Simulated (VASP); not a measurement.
# GaP: single point with PBE+D3(BJ)

System: GaP, a slab with vacuum.

```xyz
4
Lattice="3.8812 0.0000 0.0000 -1.9406 3.3612 0.0000 0.0000 0.0000 18.2936" Properties=species:S:1:pos:R:3 pbc="T T T"
Ga    0.0000    2.2408    4.8968
Ga    5.8218   -1.1204    8.6536
P     1.9406    1.1204    4.5000
P     3.8812    0.0000    8.2568
```

This cell differs from its parent crystal: layers slid over each other.

```json
{
 "Program": "VASP 6.6.1",
 "Task": "single point",
 "Functional": "PBE",
 "Dispersion": "D3(BJ)",
 "Potentials or basis": "VASP PAW PBE potentials, release 64 (Ga_d, P)",
 "Cutoff": "400 eV",
 "k mesh": "9 × 9 × 1",
 "Occupations": "gaussian, width 0.05 eV",
 "Spin": "no spin polarisation",
 "Dipole correction": "yes",
 "Further INCAR settings": "ALGO = Normal; EDIFF = 1e-06; NBANDS = 26; NELMDL = -8"
}
```

```
Largest force              : 0.080 eV/Å
Band gap on the k mesh     : 1.00 eV
Dispersion energy per atom : -0.187 eV
```

Forces in eV/Å, atoms in the order of the input:
```
Ga   0.000  0.000  0.075
Ga   0.000  0.000  0.025
P    0.000  0.000 -0.020
P    0.000  0.000 -0.080
```

Levels at points of the mesh, in eV from the valence-band top:
```
           k point  band 16  band 17  band 18  band 19  band 20  band 21
(0.00, 0.00, 0.00)    -1.08    -0.39    -0.39     1.10     1.85     3.25
```

Run time: 100 s on 1 thread of Intel Xeon 8259CL (shared host), peak memory 0.31 GiB.

Caveat: the cell differs from its parent crystal (layers slid over each other).
